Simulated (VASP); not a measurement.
# Ir4Pt: single point with PBE

Ir4Pt:

```
Ir Pt
1.0
     4.30808    0.00000    0.00000
    -2.15404    3.73090    0.00000
     0.00000    0.00000    5.36824
Ir Pt
4 1
Direct
  0.33333 0.66667 0.77088
  0.66667 0.33333 0.22912
  0.33333 0.66667 0.22912
  0.66667 0.33333 0.77088
  0.00000 0.00000 0.50000
```

The cell was generated, and may not be a known phase.

```
Program                : VASP 6.6.1
Task                   : single point
Functional             : PBE
Potentials or basis    : VASP PAW PBE potentials, release 64 (Ir, Pt)
Cutoff                 : 500 eV
k mesh                 : 6 × 6 × 4
Occupations            : gaussian, width 0.1 eV
Spin                   : no spin polarisation
Dipole correction      : no
Further INCAR settings : ALGO = Normal; EDIFF = 1e-06; NBANDS = 31
```

```json
{"Pressure": "-0.5 GPa", "Largest force": "0.224 eV/Å", "Band gap on the k mesh": "zero (bands 23 and 24 overlap by 0.55 eV)"}
```

Forces on the atoms (eV/Å):
```
Ir   0.000  0.000 -0.224
Ir   0.000  0.000  0.224
Ir   0.000  0.000  0.224
Ir   0.000  0.000 -0.224
Pt   0.000  0.000  0.000
```

Stress tensor (GPa, compression positive):
```
-0.18  0.00  0.00
 0.00 -0.18  0.00
 0.00  0.00 -1.16
```

Levels at points of the mesh, in eV from the Fermi level:
| k point | band 19 | band 20 | band 21 | band 22 | band 23 | band 24 | band 25 | band 26 | band 27 | band 28 |
| --- | --- | --- | --- | --- | --- | --- | --- | --- | --- | --- |
| (0.00, 0.00, 0.00) | -1.90 | -1.71 | -1.71 | -0.50 | -0.38 | -0.38 | 1.02 | 1.02 | 2.48 | 3.47 |
| (0.50, 0.00, 0.00) | -1.24 | -0.87 | -0.50 | 0.09 | 0.09 | 0.72 | 0.78 | 1.04 | 1.08 | 1.75 |
| (0.00, 0.00, 0.50) | -2.25 | -1.31 | -0.98 | -0.57 | -0.57 | -0.46 | -0.46 | 0.31 | 0.31 | 6.34 |
| (0.50, 0.00, 0.50) | -1.65 | -1.16 | -1.04 | -0.55 | -0.52 | -0.18 | 0.39 | 0.58 | 1.04 | 1.56 |

Run time: 48 s on 1 thread of Intel Xeon 8481C, on a shared host, peak memory 0.22 GiB.

Caveat: spin-orbit coupling is left out, which moves the levels of the heavy elements.
